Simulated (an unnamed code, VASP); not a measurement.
One calculation of WS2, two programs

File INCAR:

```
SYSTEM = WS2
PREC = Accurate ; ENCUT = 520
EDIFF = 1E-6 ; ISMEAR = -1
SIGMA = 0.02 ; LREAL = .False.
LASPH = .True. ; NELM = 100
ALGO = Normal ; ISIF = 2
LWAVE = .False. ; LCHARG = .False.
LDIPOL = .True. ; IDIPOL = 3
DIPOL = 0.5 0.5 0.292 ; GGA = PE
NBANDS = 20
```

The input KPOINTS:

```
Automatic mesh
0
Gamma
  12 12 1
  0 0 0
```

The input POSCAR:

```
WS2
1.0
    3.1803124565      0.0000000000      0.0000000000
   -1.5901562283      2.6853755948      0.0000000000
    0.0000000000      0.0000000000     30.8325707176
W S
1 2
Direct
    0.3323483633      0.6646967267      0.2918991116
    0.6671591517      0.3343183033      0.3429161681
    0.6671591517      0.3343183033      0.2408820550
```

Input for the unnamed code:

```yaml
crystal:
  lattice:
    - [3.1803124565, 0.0, 0.0]
    - [-1.5901562283, 2.6853755948, 0.0]
    - [0.0, 0.0, 30.8325707176]
  atoms:
    - { symbol: W, position: [0.3323483633, 0.6646967267, 0.2918991116] }
    - { symbol: S, position: [0.6671591517, 0.3343183033, 0.3429161681] }
    - { symbol: S, position: [0.6671591517, 0.3343183033, 0.240882055] }
  periodic: [true, true, false]
kpoints:
  mp_grid: { grid: [12, 12, 1] }
  band_path:
    path:
      - [0.0, 0.0, 0.0]
      - [0.5, 0.0, 0.0]
      - [0.3333333333, 0.3333333333, 0.0]
      - [0.338542, 0.330729, 0.0]
      - [0.341146, 0.328125, 0.0]
    npoints: 1
hamiltonian:
  xc: pbe
scf:
  occupations: { method: fermi_dirac, width: 0.02 }
  n_extra_bands: 4
output:
  forces: true
  stress: true
  eigenvalues: true
```

Change from the starting cell: uniaxial_y strain -2.5%.

Alike in both runs: task single point; functional PBE; k mesh 12 × 12 × 1; occupations fermi-dirac, width 0.02 eV; no spin polarisation.

|  | VASP | unnamed code |
| --- | --- | --- |
| version | VASP 6.6.1 | unnamed code |
| potentials or method | VASP PAW PBE potentials, release 64 (W_sv, S) | plane waves, PAW |
| plane-wave cutoff (eV) | 520 | 420 |
| valence electrons in the cell | 26 | 26 |

The unnamed code gave:

* gap on the k mesh at the Fermi level (eV): 1.98
* rms of the force components (eV/Å): 0.142

Estimate VASP's values.

gap on the k mesh at the Fermi level (eV): 1.98; rms of the force components (eV/Å): 0.143.

Atom by atom the forces differ by 0.002 eV/Å (rms over components).

Spin-orbit coupling is off throughout.

Run times:

- unnamed code: 7.1 s of wall time on 4 threads of an Arm Neoverse V2, started by `dft run input.yaml --threads 4 --pin off --max-ram 5529MiB --backend cpu --events-out ev --progress --plain --runs-dir out`.

Each time is that of a single run on a host shared with other jobs, which can slow it. A run may also have computed things that aren't shown. The unnamed code was a development build. These times show the scale of the cost.
